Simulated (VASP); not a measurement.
CmN2: single point with PBEsol

CmN2:

```xyz
3
Lattice="3.4409 0.0000 0.0000 -1.7204 2.9799 0.0000 0.0000 0.0000 7.5258" Properties=species:S:1:pos:R:3 pbc="T T T"
Cm    0.0000    0.0000    0.0000
N     0.0000    1.9866    0.8481
N     1.7204    0.9933    6.6777
```

| Quantity | Value |
| --- | --- |
| Program | VASP 6.6.1 |
| Task | single point |
| Functional | PBEsol |
| Potentials or basis | VASP PAW PBE potentials, release 64 (Cm, N) |
| Cutoff | 520 eV |
| k mesh | 10 × 10 × 4 |
| Occupations | gaussian, width 0.05 eV |
| Spin | collinear spin |
| Starting moments | [5.03, 0.0, 0.0] μB |

* Pressure: -0.2 GPa
* Largest force: 0.020 eV/Å
* Band gap on the k mesh: 0.28 eV (least direct gap 0.36 eV)
* Net moment: 4.00 μB per cell
* Site moments: Cm +4.95; N -0.42 μB
* Valence electrons inside the program's atomic spheres: Cm 16.98; N 3.63

Forces in eV/Å, atoms in the order of the input:
```
Cm   0.000  0.000  0.000
N    0.000  0.000  0.020
N    0.000  0.000 -0.020
```

Stress tensor (GPa, compression positive):
```
-0.26  0.00  0.00
 0.00 -0.26  0.00
 0.00  0.00 -0.05
```

Levels at points of the mesh, in eV from the valence-band top:
Spin up:
```csv
k point,band 14,band 15,band 16,band 17,band 18,band 19
"(0.00, 0.00, 0.00)",-1.22,-1.22,-1.09,1.95,2.78,2.78
"(0.50, 0.00, 0.00)",-1.20,-1.10,-0.66,0.73,1.90,2.26
"(0.00, 0.00, 0.50)",-1.22,-1.22,-1.09,1.87,2.78,2.78
"(0.50, 0.00, 0.50)",-1.20,-1.10,-0.65,0.72,1.90,2.27
```
Spin down:
```
           k point  band 8  band 9  band 10  band 11  band 12  band 13  band 14  band 15  band 16  band 17
(0.00, 0.00, 0.00)   -4.43   -3.29    -2.25    -1.47    -1.47     1.51     1.76     1.76     1.98     3.46
(0.50, 0.00, 0.00)   -2.67   -1.69    -1.22    -1.21    -1.15     1.30     1.35     1.72     1.88     2.31
(0.00, 0.00, 0.50)   -4.43   -3.26    -2.28    -1.47    -1.47     1.49     1.76     1.76     1.98     3.39
(0.50, 0.00, 0.50)   -2.67   -1.69    -1.22    -1.21    -1.15     1.30     1.35     1.72     1.88     2.30
```

It took 4.1 min on 1 thread of Intel(R) Xeon(R) Platinum 8488C (Sapphire Rapids), on a shared host, peak memory 0.36 GiB.

Caveat: the magnetic or orbital state may not be the lowest; the PAW data sets were made with another functional, which shifts forces and pressure a little; spin-orbit coupling is left out, which moves the levels of the heavy elements. A k mesh can miss the band edges.
